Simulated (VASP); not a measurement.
SiCCl2: single point with PBE+D3(BJ)

SiCCl2, a slab with vacuum:

```
C Si Cl
1.0
     3.35800    0.00000    0.00000
    -1.67900    2.90811    0.00000
     0.00000    0.00000   32.00000
C Si Cl
1 1 2
Cartesian
  0.0000 1.9387 16.2305
  1.6790 0.9694 15.6950
  0.0000 1.9387 18.0220
  1.6790 0.9694 13.6980
```

```json
{
  "Program": "VASP 6.6.1",
  "Task": "single point",
  "Functional": "PBE",
  "Dispersion": "D3(BJ)",
  "Potentials or basis": "VASP PAW PBE potentials, release 64 (C, Si, Cl)",
  "Cutoff": "520 eV",
  "k mesh": "9 × 9 × 1",
  "Occupations": "gaussian, width 0.02 eV",
  "Spin": "no spin polarisation"
}
```

| Property | Result |
| --- | --- |
| Largest force | 0.989 eV/Å |
| Band gap on the k mesh | 1.95 eV |
| Dispersion energy per atom | -0.178 eV |

Forces on the atoms (eV/Å):
```
C    0.000  0.000 -0.400
Si   0.000  0.000  0.585
Cl   0.000  0.000  0.804
Cl   0.000  0.000 -0.989
```

Levels at points of the mesh, in eV from the valence-band top:
```csv
k point,band 8,band 9,band 10,band 11,band 12,band 13,band 14,band 15
"(0.00, 0.00, 0.00)",-1.69,-1.69,0.00,0.00,1.95,3.34,5.05,5.34
```

It took 3.9 min on 1 thread of Intel(R) Xeon(R) Processor (Emerald Rapids), with other jobs on the host, peak memory 0.48 GiB.
